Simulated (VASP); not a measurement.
# MoSe2 in VASP: further runs

MoSe2 is run at these levels: PBE+D3(BJ); tasks: single point.

Program: VASP 6.6.1. These are calculated values, not measurements. Logs are shortened: lines on timing, memory, paths and dates and some standing lists are left out, and cuts for length are marked.

## 1. The cell of the first run

The cell holds a slab with vacuum, 3 atoms: a = 3.195 Å, b = 3.195 Å, c = 32.683 Å, α = 90.00°, β = 90.00°, γ = 120.00°.

## 2. Single point, PBE+D3(BJ)

Contents of INCAR:

```
ALGO     = Normal         # electronic algorithm
DIPOL    = 0.5 0.5 0.500
EDIFF    = 1E-6           # SCF threshold, eV
ENCUT    = 400            # plane-wave cutoff, eV
GGA      = PE             # functional
GGA_COMPAT= False        
IDIPOL   = 3            
ISIF     = 2              # what is computed and relaxed
ISMEAR   = 0              # smearing method
IVDW     = 12             # dispersion correction
LASPH    = True           # aspherical terms in the spheres
LCHARG   = False          # write CHGCAR
LDIPOL   = True         
LREAL    = False          # projectors in reciprocal space
LWAVE    = False          # write WAVECAR
NBANDS   = 20             # bands
NELM     = 120            # most SCF steps
NELMDL   = -8           
PREC     = Accurate       # precision mode
SIGMA    = 0.02           # smearing width, eV
```

Contents of KPOINTS:

```
k-points
0
Gamma
  9 9 1
```

Contents of POSCAR:

```
MoSe2
1.0
    3.1950000000      0.0000000000      0.0000000000
   -1.5975000000      2.7669511651      0.0000000000
    0.0000000000      0.0000000000     32.6832869434
Se Mo
2 1
Direct
    0.3333333333      0.6666666667      0.4487391438
    0.3333333333      0.6666666667      0.5512380144
    0.0000000000      0.0000000000      0.4999876484
```

Potentials or basis: VASP PAW PBE potentials, release 64 (Se, Mo_sv).

Run with:

```bash
$ cat potpaw_PBE.64/Se/POTCAR potpaw_PBE.64/Mo_sv/POTCAR > POTCAR
$ mpirun -np 1 vasp_std > vasp.out
```

OUTCAR:

```text
EDIFF = 1E-6
   ENCUT = 400
   GGA = PE
   ISIF = 2
   ISMEAR = 0
   IVDW = 12
   LASPH = True
   LREAL = False
   NELM = 120
   NELMDL = -8
   PREC = Accurate
 IVDW          = 12

 ion  position               nearest neighbor table
   1  0.333  0.667  0.449-   3 2.49   3 2.49   3 2.49
   2  0.333  0.667  0.551-   3 2.49   3 2.49   3 2.49
   3  0.000  0.000  0.500-   1 2.49   1 2.49   1 2.49   2 2.49   2 2.49   2 2.49

  LATTYP: Found a hexagonal cell.
 ALAT       =     3.1950000000
 C/A-ratio  =    10.2295107804

  Lattice vectors:

 A1 = (   3.1950000000,   0.0000000000,   0.0000000000)
 A2 = (  -1.5975000000,   2.7669511651,   0.0000000000)
 A3 = (   0.0000000000,   0.0000000000,  32.6832869434)

Analysis of symmetry for initial positions (statically):
=====================================================================
 Subroutine PRICEL returns:
 Original cell was already a primitive cell.

 Routine SETGRP: Setting up the symmetry group for a
 hexagonal supercell.

 Subroutine GETGRP returns: Found 12 space group operations
 (whereof  6 operations were pure point group operations)
 out of a pool of 24 trial point group operations.

The static configuration has the point symmetry C_3v.
 The point group associated with its full space group is D_3h.

Analysis of symmetry for dynamics (positions and initial velocities):
=====================================================================
 Subroutine PRICEL returns:
 Original cell was already a primitive cell.

 Routine SETGRP: Setting up the symmetry group for a
 hexagonal supercell.

 Subroutine GETGRP returns: Found 12 space group operations
 (whereof  6 operations were pure point group operations)
 out of a pool of 24 trial point group operations.

The dynamic configuration has the point symmetry C_3v.
 The point group associated with its full space group is D_3h.

 Subroutine INISYM returns: Found 12 space group operations
 (whereof  6 operations are pure point group operations),
 and found     1 'primitive' translations

----------------------------------------------------------------------------------------

                                     Primitive cell

  volume of cell :     288.9336

  direct lattice vectors                    reciprocal lattice vectors
     3.195000000  0.000000000  0.000000000     0.312989045  0.180704310  0.000000000
    -1.597500000  2.766951165  0.000000000     0.000000000  0.361408619  0.000000000
     0.000000000  0.000000000 32.683286943     0.000000000  0.000000000  0.030596678

  length of vectors
     3.195000000  3.195000000 32.683286943     0.361408619  0.361408619  0.030596678

  position of ions in fractional coordinates (direct lattice)
     0.333333333  0.666666667  0.448739144
     0.333333333  0.666666667  0.551238014
     0.000000000  0.000000000  0.499987648

  ion indices of the primitive-cell ions
   primitive index   ion index
                 1           1
                 2           2
                 3           3

----------------------------------------------------------------------------------------

 KPOINTS: k-points

Automatic generation of k-mesh.
 Grid dimensions read from file:
 generate k-points for:    9    9    1

 Generating k-lattice:

  Cartesian coordinates                     Fractional coordinates (reciprocal lattice)
     0.034776561  0.020078257  0.000000000     0.111111111 -0.000000000  0.000000000
     0.000000000  0.040156513  0.000000000     0.000000000  0.111111111  0.000000000
     0.000000000  0.000000000  0.030596678     0.000000000  0.000000000  1.000000000

  Length of vectors
     0.040156513  0.040156513  0.030596678

  Shift w.r.t. Gamma in fractional coordinates (k-lattice)
     0.000000000  0.000000000  0.000000000

 Subroutine IBZKPT returns following result:
 ===========================================

 Found     12 irreducible k-points:

 Following reciprocal coordinates:
            Coordinates               Weight
  0.000000  0.000000  0.000000      1.000000
  0.111111  0.000000  0.000000      6.000000
  0.222222  0.000000  0.000000      6.000000
  0.333333  0.000000  0.000000      6.000000
  0.444444  0.000000  0.000000      6.000000
  0.111111  0.111111  0.000000      6.000000
  0.222222  0.111111  0.000000     12.000000
  0.333333  0.111111  0.000000     12.000000
  0.444444  0.111111  0.000000      6.000000
  0.222222  0.222222  0.000000      6.000000
  0.333333  0.222222  0.000000     12.000000
  0.333333  0.333333  0.000000      2.000000
   k-points           NKPTS =     12   k-points in BZ     NKDIM =     12   number of bands    NBANDS=     20
   number of dos      NEDOS =    301   number of ions     NIONS =      3
   total plane-waves  NPLWV = 124416
   dimension x,y,z NGX =    24 NGY =   24 NGZ =  216
   dimension x,y,z NGXF=    48 NGYF=   48 NGZF=  432
   ions per type =               2   1
   NGX,Y,Z   is equivalent  to a cutoff of  12.49, 12.49, 10.99 a.u.
   NGXF,Y,Z  is equivalent  to a cutoff of  24.98, 24.98, 21.97 a.u.
 SYSTEM =  unknown system
   PREC   = accura    normal or accurate (medium, high low for compatibility)
   ISTART =      0    job   : 0-new  1-cont  2-samecut
   ICHARG =      2    charge: 1-file 2-atom 10-const
   ISPIN  =      1    spin polarized calculation?
   LNONCOLLINEAR =      F non collinear calculations
   LSORBIT =      F    spin-orbit coupling
   LASPH  =      T    aspherical Exc in radial PAW
   ENCUT  =  400.0 eV  29.40 Ry    5.42 a.u.   5.21  5.21 53.30*2*pi/ulx,y,z
   NELM   =    120;   NELMIN=  2; NELMDL= -8     # of ELM steps
   EDIFF  = 0.1E-05   stopping-criterion for ELM
   LREAL  =      F    real-space projection
   EDIFFG = 0.1E-04   stopping-criterion for IOM
   NSW    =      0    number of steps for IOM
   IBRION =     -1    ionic relax: 0-MD 1-quasi-New 2-CG
   NFREE  =      0    steps in history (QN), initial steepest desc. (CG)
   ISIF   =      2    stress and relaxation
   ISYM   =      2    0-nonsym 1-usesym 2-fastsym
   POTIM  = 0.5000    time-step for ionic-motion
   TEBEG  =    0.0;   TEEND  =   0.0 temperature during run
   PSTRESS=    0.0 pullay stress
   NELECT =      26.0000    total number of electrons
   NUPDOWN=      -1.0000    fix difference up-down
   EMIN   =  10.00;   EMAX   =-10.00  energy-range for DOS
   EFERMI =   0.00;   METHOD = LEGACY
   ISMEAR =     0;   SIGMA  =   0.02  broadening in eV -4-tet -1-fermi 0-gaus
   EFERMI_NEDOS =   21; number of points for ismear=-14 and -15
   IALGO  =     38    algorithm
   IMIX   =      4    mixing-type and parameters
     AMIX     =   0.40;   BMIX     =  1.00
     AMIX_MAG =   1.60;   BMIX_MAG =  1.00
  volume/ion in A,a.u.               =      96.31       649.94
  Fermi-wavevector in a.u.,A,eV,Ry     =   0.733612  1.386326  7.322478  0.538187
  Thomas-Fermi vector in A             =   1.826363
   LORBIT       =      0    0 simple, 1 ext, 2 COOP (PROOUT), +10 PAW based schemes
   GGA     = PE    functional components
   LHFCALC =     F    Hartree Fock is set to
   AEXX    =    0.0000 exact exchange contribution
   IVDW    =    12    specifies the selected vdW correction
   LEPSILON=     F    determine dielectric tensor
   LRPA    =     F    only Hartree local field effects (RPA)
 non-spin polarized calculation
 Gauss-broadening in eV      SIGMA  =   0.02
  energy-cutoff  :      400.00
  volume of cell :      288.93
 maximum number of plane-waves:      5281
 NGX is ok and might be reduce to    24
   NGX = 11   NGY = 11   NGZ =107

 dipolmoment           0.000000      0.000000      0.000000 electrons x Angstroem

 number of electron      26.0000001 magnetization

 dipolmoment           0.000000      0.000000     -0.000431 electrons x Angstroem

 Free energy of the ion-electron system (eV)
  ---------------------------------------------------
  ext. energy  EPLUGINS =         0.00000000
  ---------------------------------------------------
  free energy    TOTEN  =       -19.83065034 eV

  energy without entropy =      -19.83065034  energy(sigma->0) =      -19.83065034

 E-fermi :  -2.7527     XC(G=0):  -2.5243

 val. band max:       -2.8553830593   @ k =   0.3333   0.3333   0.0000
 cond. band min:      -1.2263467345   @ k =   0.2222   0.1111   0.0000
 fundamental gap:      1.6290363248
 Fermi energy:        -2.7527290468

 k-point     1 :       0.0000    0.0000    0.0000
  band No.  band energies     occupation
      1     -63.5707      2.00000
      2     -37.8111      2.00000
      3     -37.5167      2.00000
      4     -37.5167      2.00000
      5     -17.4842      2.00000
      6     -16.4287      2.00000
[... 12 lines left out ...]
     19       1.9700      0.00000
     20       2.4010      0.00000

 k-point     2 :       0.1111    0.0000    0.0000
  band No.  band energies     occupation
      1     -63.5664      2.00000
      2     -37.8020      2.00000
      3     -37.5599      2.00000
      4     -37.5264      2.00000
      5     -17.2912      2.00000
      6     -16.3210      2.00000
[... 12 lines left out ...]
     19       2.2242      0.00000
     20       2.6495      0.00000

 k-point     3 :       0.2222    0.0000    0.0000
  band No.  band energies     occupation
      1     -63.5557      2.00000
      2     -37.7787      2.00000
      3     -37.6680      2.00000
      4     -37.5511      2.00000
      5     -16.7564      2.00000
      6     -16.0234      2.00000
[... 12 lines left out ...]
     19       2.9395      0.00000
     20       3.3719      0.00000

 k-point     4 :       0.3333    0.0000    0.0000
  band No.  band energies     occupation
      1     -63.5434      2.00000
      2     -37.7888      2.00000
      3     -37.7522      2.00000
      4     -37.5793      2.00000
      5     -16.0307      2.00000
      6     -15.6282      2.00000
[... 153 lines left out ...]
 k-point    11 :       0.3333    0.2222    0.0000
  band No.  band energies     occupation
      1     -63.5319      2.00000
      2     -37.8233      2.00000
      3     -37.7271      2.00000
      4     -37.6847      2.00000
      5     -15.1993      2.00000
      6     -15.1634      2.00000
[... 12 lines left out ...]
     19       5.2314      0.00000
     20       5.5875      0.00000

 k-point    12 :       0.3333    0.3333    0.0000
  band No.  band energies     occupation
      1     -63.5298      2.00000
      2     -37.7874      2.00000
      3     -37.7466      2.00000
      4     -37.7226      2.00000
      5     -15.0617      2.00000
      6     -15.0312      2.00000
[... 12 lines left out ...]
     19       4.0331      0.00000
     20       6.1613      0.00000

------------------------ aborting loop because EDIFF is reached ----------------------------------------

 vacuum level on the upper side and lower side of the slab       (xc-potential included)        -0.109        -0.100

 Edisp (eV)   -1.10100

 E8    (eV) :    -0.5059

  FORCE on cell =-STRESS in cart. coord.  units (eV):
  Direction    XX          YY          ZZ          XY          YZ          ZX
  --------------------------------------------------------------------------------------
  -------------------------------------------------------------------------------------
  Total       2.97516     2.97516     1.90863     0.00000     0.00000     0.00000
  in kB      16.49767    16.49767    10.58364     0.00000     0.00000     0.00000
  external pressure =       14.53 kB  Pullay stress =        0.00 kB

 VOLUME and BASIS-vectors are now :
 -----------------------------------------------------------------------------
  energy-cutoff  :      400.00
  volume of cell :      288.93
      direct lattice vectors                 reciprocal lattice vectors
     3.195000000  0.000000000  0.000000000     0.312989045  0.180704310  0.000000000
    -1.597500000  2.766951165  0.000000000     0.000000000  0.361408619  0.000000000
     0.000000000  0.000000000 32.683286943     0.000000000  0.000000000  0.030596678

 POSITION                                       TOTAL-FORCE (eV/Angst)
 -----------------------------------------------------------------------------------
     -0.00000      1.84463     14.66627         0.000000      0.000000     -0.607596
     -0.00000      1.84463     18.01627         0.000000     -0.000000      0.607596
      0.00000      0.00000     16.34124        -0.000000      0.000000      0.000000
 -----------------------------------------------------------------------------------
    total drift:                                0.000000     -0.000000     -0.049620

  FREE ENERGIE OF THE ION-ELECTRON SYSTEM (eV)
  ---------------------------------------------------
  free  energy   TOTEN  =       -20.9316514712 eV

  energy  without entropy=      -20.9316514712  energy(sigma->0) =      -20.93165147

 vacuum level on the upper side and lower side of the slab         2.294         2.303
```

Run time: 63 s. Hardware: 1 thread of AMD EPYC 9R45 (Zen 5), shared host; peak memory 0.31 GiB.

What came out:

| Item | Value |
| --- | --- |
| Free energy | -20.9317 eV |
| Largest force | 0.608 eV/Å |
| Band gap on the k mesh | 1.63 eV (least direct gap 1.81 eV) |
| Dispersion energy per atom | -0.367 eV |

Forces in eV/Å, atoms in the order of the input:
```
Se   0.000  0.000 -0.608
Se   0.000  0.000  0.608
Mo   0.000  0.000  0.000
```

## 3. Single point, PBE+D3(BJ)

Contents of INCAR:

```
SYSTEM = MoSe2
PREC = Accurate ; ENCUT = 400
EDIFF = 1E-6 ; ISMEAR = 0
SIGMA = 0.02 ; LREAL = .FALSE.
LASPH = .TRUE. ; NELM = 120
ALGO = Normal ; ISIF = 2
LWAVE = .FALSE. ; LCHARG = .FALSE.
LDIPOL = .TRUE. ; IDIPOL = 3
DIPOL = 0.5 0.5 0.500 ; GGA = PE
IVDW = 12 ; NBANDS = 20
GGA_COMPAT = .FALSE. ; NELMDL = -8
```

Contents of KPOINTS:

```
regular mesh
0
G
  9 9 1
  0 0 0
```

Contents of POSCAR:

```
MoSe2
1.0
    3.1950000000      0.0000000000      0.0000000000
   -1.5975000000      2.7669511651      0.0000000000
    0.0000000000      0.0000000000     32.6832869434
Se Mo
2 1
Direct
    0.3333333333      0.6666666667      0.4469645365
    0.3333333333      0.6666666667      0.5530126218
    0.0000000000      0.0000000000      0.4999876162
```

Potentials or basis: VASP PAW PBE potentials, release 64 (Se, Mo_sv).

Run with:

```bash
$ cat potpaw_PBE.64/Se/POTCAR potpaw_PBE.64/Mo_sv/POTCAR > POTCAR
$ mpirun -np 1 vasp_std > vasp.out
```

Wall time 65 s (1 thread of AMD EPYC 9R45 (Zen 5), shared host); peak memory 0.32 GiB.

The run converged. Its results:

| Item | Value |
| --- | --- |
| Free energy | -20.9435 eV |
| Largest force | 0.376 eV/Å |
| Band gap on the k mesh | 1.42 eV (least direct gap 1.87 eV) |
| Dispersion energy per atom | -0.362 eV |

Forces on the atoms (eV/Å):
```
Se   0.000  0.000  0.376
Se   0.000  0.000 -0.376
Mo   0.000  0.000  0.000
```

Levels at points of the mesh, in eV from the valence-band top:
```csv
k point,band 9,band 10,band 11,band 12,band 13,band 14,band 15,band 16,band 17,band 18
"(0.00, 0.00, 0.00)",-1.83,-1.83,-0.81,-0.81,-0.78,3.14,3.14,3.27,3.27,4.53
```

(Part 1 of 2 ends here.)
